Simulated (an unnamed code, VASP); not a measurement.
## One calculation of TaN, two programs

```
CELL_PARAMETERS angstrom
3.12339 0.00000 0.00000
0.00000 3.12339 0.00000
0.00000 0.00000 22.62570
ATOMIC_POSITIONS crystal
Ta 0.00000 0.00000 0.35358
Ta 0.50000 0.50000 0.45119
Ta 0.00000 0.00000 0.54881
Ta 0.50000 0.50000 0.64642
N 0.50000 0.50000 0.35358
N 0.00000 0.00000 0.45119
N 0.50000 0.50000 0.54881
N 0.00000 0.00000 0.64642
```

Alike in both runs: task single point; functional PBE; k mesh 13 × 13 × 1; occupations fermi-dirac, width 0.08 eV; no spin polarisation.

```csv
,VASP,unnamed code
version,VASP 6.6.1,unnamed code
potentials or method,"VASP PAW PBE potentials, release 64 (Ta_pv, N), cutoff 520 eV","all-electron LAPW, scalar-relativistic"
```

|  | VASP | unnamed code | unnamed code less VASP |
| --- | --- | --- | --- |
| rms of the force components (eV/Å) | 0.809 | 0.809 | -0.0003 |

The unnamed code ran all-electron here, and VASP with PAW potentials.

Neither program's run includes spin-orbit coupling.

Cost of the runs:

- unnamed code: 6.3 min of wall time on 3 threads of an Arm Neoverse V1, started by `dft run input.yaml --threads 3 --pin off --max-ram 8192MiB --backend cpu --events-out ev --progress --plain --runs-dir out`.

Each run was timed once on a shared host, so it is rough. A run may also have computed things that aren't shown. The unnamed code was a development build. These times show the scale of the cost.
